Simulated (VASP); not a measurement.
# Be3TeSe2 (P-3m1) in VASP: notebook, part 2 of 2

VASP 6.6.1. Earlier steps stand in the parts before.

## 3. Relaxation of cell and atoms, PBE

This run uses another cell than the first one, of 22.43 Å³/atom.

Input file INCAR:

```
SYSTEM = Be3TeSe2
PREC = Accurate
ENCUT = 600
EDIFF = 1E-7
ISMEAR = 0
SIGMA = 0.15
LREAL = .FALSE.
LASPH = .TRUE.
NELM = 120
ALGO = Normal
ISIF = 3
LWAVE = .FALSE.
LCHARG = .FALSE.
GGA = PE
IBRION = 2
NSW = 36
EDIFFG = -0.08
GGA_COMPAT = .FALSE.
NELMIN = 4
```

Input file KPOINTS:

```
Automatic mesh
0
G
  3 3 2
  0 0 0
```

Input file POSCAR:

```
Be3TeSe2
1.0
    4.2126490600      0.0000000000      0.0000000000
   -2.1063245300      3.6482611100      0.0000000000
    0.0000000000      0.0000000000      8.7548834500
Be Te Se
3 1 2
Direct
    0.5000000000      0.0000000000      0.0000000000
    0.0000000000      0.5000000000      0.0000000000
    0.5000000000      0.5000000000      0.0000000000
    0.0000000000      0.0000000000      0.5000000000
    0.3333333300      0.6666666700      0.8445338300
    0.6666666700      0.3333333300      0.1554661700
```

Potentials or basis: VASP PAW PBE potentials, release 64 (Be, Te, Se).

The run is started by

```
cat potpaw_PBE.64/Be/POTCAR potpaw_PBE.64/Te/POTCAR potpaw_PBE.64/Se/POTCAR > POTCAR
mpirun -np 1 vasp_std > vasp.out
```

OUTCAR:

```text
SYSTEM = Be3TeSe2
   PREC = Accurate
   ENCUT = 600
   EDIFF = 1E-7
   ISMEAR = 0
   LREAL = .FALSE.
   LASPH = .TRUE.
   NELM = 120
   ISIF = 3
   GGA = PE
   IBRION = 2
   NSW = 36
   EDIFFG = -0.08
   NELMIN = 4

 ion  position               nearest neighbor table
   1  0.500  0.000  0.000-   5 1.83   6 1.83   2 2.11   3 2.11   3 2.11   2 2.11
   2  0.000  0.500  0.000-   5 1.83   6 1.83   3 2.11   3 2.11   1 2.11   1 2.11
   3  0.500  0.500  0.000-   5 1.83   6 1.83   2 2.11   2 2.11   1 2.11   1 2.11
   4  0.000  0.000  0.500-
   5  0.333  0.667  0.845-   2 1.83   1 1.83   3 1.83
   6  0.667  0.333  0.155-   2 1.83   1 1.83   3 1.83

  LATTYP: Found a hexagonal cell.
 ALAT       =     4.2126490600
 C/A-ratio  =     2.0782370725

  Lattice vectors:

 A1 = (   4.2126490600,   0.0000000000,   0.0000000000)
 A2 = (  -2.1063245300,   3.6482611100,   0.0000000000)
 A3 = (   0.0000000000,   0.0000000000,   8.7548834500)

Analysis of symmetry for initial positions (statically):
=====================================================================
 Subroutine PRICEL returns:
 Original cell was already a primitive cell.

 Routine SETGRP: Setting up the symmetry group for a
 hexagonal supercell.

 Subroutine GETGRP returns: Found 12 space group operations
 (whereof 12 operations were pure point group operations)
 out of a pool of 24 trial point group operations.

The static configuration has the point symmetry D_3d.

Analysis of symmetry for dynamics (positions and initial velocities):
=====================================================================
 Subroutine PRICEL returns:
 Original cell was already a primitive cell.

 Routine SETGRP: Setting up the symmetry group for a
 hexagonal supercell.

 Subroutine GETGRP returns: Found 12 space group operations
 (whereof 12 operations were pure point group operations)
 out of a pool of 24 trial point group operations.

The dynamic configuration has the point symmetry D_3d.

[... 95 lines left out ...]
   POTIM  = 0.5000    time-step for ionic-motion
   TEBEG  =    0.0;   TEEND  =   0.0 temperature during run
   PSTRESS=    0.0 pullay stress
   NELECT =      24.0000    total number of electrons
   NUPDOWN=      -1.0000    fix difference up-down
   EMIN   =  10.00;   EMAX   =-10.00  energy-range for DOS
   EFERMI =   0.00;   METHOD = LEGACY
   ISMEAR =     0;   SIGMA  =   0.15  broadening in eV -4-tet -1-fermi 0-gaus
   EFERMI_NEDOS =   21; number of points for ismear=-14 and -15
   IALGO  =     38    algorithm
   IMIX   =      4    mixing-type and parameters
     AMIX     =   0.40;   BMIX     =  1.00
     AMIX_MAG =   1.60;   BMIX_MAG =  1.00
  volume/ion in A,a.u.               =      22.43       151.33
  Fermi-wavevector in a.u.,A,eV,Ry     =   0.921541  1.741460 11.554585  0.849238
  Thomas-Fermi vector in A             =   2.046969
   LORBIT       =      0    0 simple, 1 ext, 2 COOP (PROOUT), +10 PAW based schemes
   GGA     = PE    functional components
   LHFCALC =     F    Hartree Fock is set to
   AEXX    =    0.0000 exact exchange contribution
   IVDW    =     0    specifies the selected vdW correction
   LEPSILON=     F    determine dielectric tensor
   LRPA    =     F    only Hartree local field effects (RPA)
 conjugate gradient relaxation of ions
 non-spin polarized calculation
 Gauss-broadening in eV      SIGMA  =   0.15
  energy-cutoff  :      600.00
  volume of cell :      134.55
 maximum number of plane-waves:      4546
 NGX is ok and might be reduce to    36
   NGX = 17   NGY = 17   NGZ = 35

--------------------------------------- Ionic step        1  -------------------------------------------

 number of electron      23.9999998 magnetization

 Free energy of the ion-electron system (eV)
  ---------------------------------------------------
  ext. energy  EPLUGINS =         0.00000000
  ---------------------------------------------------
  free energy    TOTEN  =       -16.05966653 eV

  energy without entropy =      -16.01520144  energy(sigma->0) =      -16.03743399

------------------------ aborting loop because EDIFF is reached ----------------------------------------

  FORCE on cell =-STRESS in cart. coord.  units (eV):
  Direction    XX          YY          ZZ          XY          YZ          ZX
  --------------------------------------------------------------------------------------
  -------------------------------------------------------------------------------------
  Total       10.2065790     10.2065790     30.2638896     -0.0000000      0.0000000      0.0000000
  in kB      121.5343997    121.5344001    360.3659612     -0.0000000      0.0000000      0.0000000
  external PRESSURE =     201.1449203 kB  Pullay stress =       0.0000000 kB
[... 227 lines left out ...]
--------------------------------------- Ionic step        7  -------------------------------------------

 number of electron      24.0000002 magnetization

 Free energy of the ion-electron system (eV)
  ---------------------------------------------------
  ext. energy  EPLUGINS =         0.00000000
  ---------------------------------------------------
  free energy    TOTEN  =       -19.41179084 eV

  energy without entropy =      -19.36171804  energy(sigma->0) =      -19.38675444

 E-fermi :   1.8970     XC(G=0):  -8.0622

 val. band max:        1.7302991307   @ k =   0.3333   0.3333   0.0000
 cond. band min:       1.9675493459   @ k =   0.3333   0.0000   0.0000
 fundamental gap:      0.2372502152
 Fermi energy:         1.8969543901

 k-point     1 :       0.0000    0.0000    0.0000
  band No.  band energies     occupation
      1     -12.1738      2.00000
      2     -11.9032      2.00000
      3      -8.1991      2.00000
      4      -3.8776      2.00000
      5      -3.1590      2.00000
      6      -0.8669      2.00000
[... 136 lines left out ...]
  FREE ENERGIE OF THE ION-ELECTRON SYSTEM (eV)
  ---------------------------------------------------
  free  energy   TOTEN  =       -19.4117908431 eV

  energy  without entropy=      -19.3617180362  energy(sigma->0) =      -19.38675444

 reached required accuracy - stopping structural energy minimisation
```

OSZICAR:

```text
N       E                     dE             d eps       ncg     rms          rms(c)
DAV:   1     0.135586821752E+03    0.13559E+03   -0.10316E+04   192   0.137E+03
DAV:   2    -0.829095090684E+01   -0.14388E+03   -0.14215E+03   272   0.211E+02
DAV:   3    -0.188035485770E+02   -0.10513E+02   -0.10305E+02   232   0.691E+01
[... 86 lines left out ...]
DAV:   3    -0.194119294339E+02    0.43130E-03   -0.19875E-03   192   0.234E-01    0.556E-02
DAV:   4    -0.194118012562E+02    0.12818E-03   -0.34142E-04   232   0.919E-02    0.347E-02
DAV:   5    -0.194117908952E+02    0.10361E-04   -0.25213E-05   224   0.280E-02    0.271E-02
DAV:   6    -0.194117908673E+02    0.27885E-07   -0.53738E-06   280   0.147E-02    0.673E-03
DAV:   7    -0.194117908431E+02    0.24256E-07   -0.51822E-07   208   0.407E-03
   7 F= -.19411791E+02 E0= -.19386754E+02  d E =-.284427E-02
```

CONTCAR:

```text
Be3TeSe2
   1.00000000000000
     4.3032848335891609    0.0000000000000000    0.0000000000000000
    -2.1516424167945805    3.7267539928559268   -0.0000000000000000
    -0.0000000000000000   -0.0000000000000000    9.4005209866569732
  Be              Te              Se
     3     1     2
Direct
     0.5000000000000000    1.0000000000000000    1.0000000000000000
     0.0000000000000000    0.5000000000000000    1.0000000000000000
     0.5000000000000000    0.5000000000000000    1.0000000000000000
     0.0000000000000000    0.0000000000000000    0.5000000000000000
     0.3333333300000021    0.6666666699999979    0.8185179890001801
     0.6666666699999979    0.3333333300000021    0.1814820109998198

  0.00000000E+00  0.00000000E+00  0.00000000E+00
  0.00000000E+00  0.00000000E+00  0.00000000E+00
  0.00000000E+00  0.00000000E+00  0.00000000E+00
  0.00000000E+00  0.00000000E+00  0.00000000E+00
  0.00000000E+00  0.00000000E+00  0.00000000E+00
  0.00000000E+00  0.00000000E+00  0.00000000E+00
```

Run time: 78 s. Hardware: 1 thread of Intel Xeon 6975P-C (Granite Rapids), shared host; peak memory 0.31 GiB.

What came out:

| Property | Result |
| --- | --- |
| Free energy | -19.4118 eV |
| Relaxed volume | 25.13 Å³/atom |
| Relaxed cell | a = 4.303 Å, b = 4.303 Å, c = 9.401 Å, α = 90.00°, β = 90.00°, γ = 120.00° |
| Space group after relaxing (to 0.1 Å) | P-3m1 (No. 164) |
| Energy gained by relaxing | 558.7 meV/atom |
| Ionic steps | 7 |
| Pressure after relaxing | -0.4 GPa |
| Largest force after relaxing | 0.028 eV/Å |
| Band gap on the k mesh | zero (bands 12 and 13 overlap by 0.48 eV) |

Forces on the atoms (eV/Å):
```
Be   0.000  0.000  0.000
Be   0.000  0.000  0.000
Be   0.000  0.000  0.000
Te   0.000  0.000  0.000
Se   0.000  0.000  0.028
Se   0.000  0.000 -0.028
```

Stress tensor (GPa, compression positive):
```
-0.42  0.00  0.00
 0.00 -0.42  0.00
 0.00  0.00 -0.25
```

Step by step:
| step | energy change (eV) | largest force (eV/Å) | pressure (GPa) | volume (Å³) |
| --- | --- | --- | --- | --- |
| 1 | 0.0000 | 10.8524 | 20.11 | 134.55 |
| 2 | 0.6985 | 2.9137 | -7.88 | 195.88 |
| 3 | -3.2427 | 1.1451 | -2.70 | 156.32 |
| 4 | -3.3245 | 0.5541 | -1.52 | 153.76 |
| 5 | -3.3495 | 0.0941 | -0.25 | 151.35 |
| 6 | -3.3493 | 0.0058 | -0.44 | 151.70 |
| 7 | -3.3521 | 0.0283 | -0.36 | 150.76 |

Final structure:
```
Be Te Se
1.0
     4.30328    0.00000    0.00000
    -2.15164    3.72675    0.00000
     0.00000    0.00000    9.40052
Be Te Se
3 1 2
Cartesian
  0.0000 3.7268 9.4005
  -1.0758 1.8634 9.4005
  1.0758 1.8634 9.4005
  0.0000 0.0000 4.7003
  0.0000 2.4845 7.6945
  2.1516 1.2423 1.7060
```

Levels at points of the mesh, in eV from the Fermi level:
```
           k point  band 10  band 11  band 12  band 13  band 14  band 15
(0.00, 0.00, 0.00)    -1.44    -0.22     0.55     0.55     1.11     1.41
(0.00, 0.00, 0.50)    -1.11    -1.05     0.55     0.55     1.40     1.40
```

Caveat: the k points lie up to 0.56 Å⁻¹ apart in the final cell; semilocal functionals underestimate gaps, and a narrow one can read as zero; spin-orbit coupling is left out, which moves the levels of the heavy elements; this functional lacks dispersion, which binds layers or chains, so the pressure and a relaxed spacing across them are unreliable.

The gap in the log of VASP goes by the Fermi energy; the results here count the filled bands.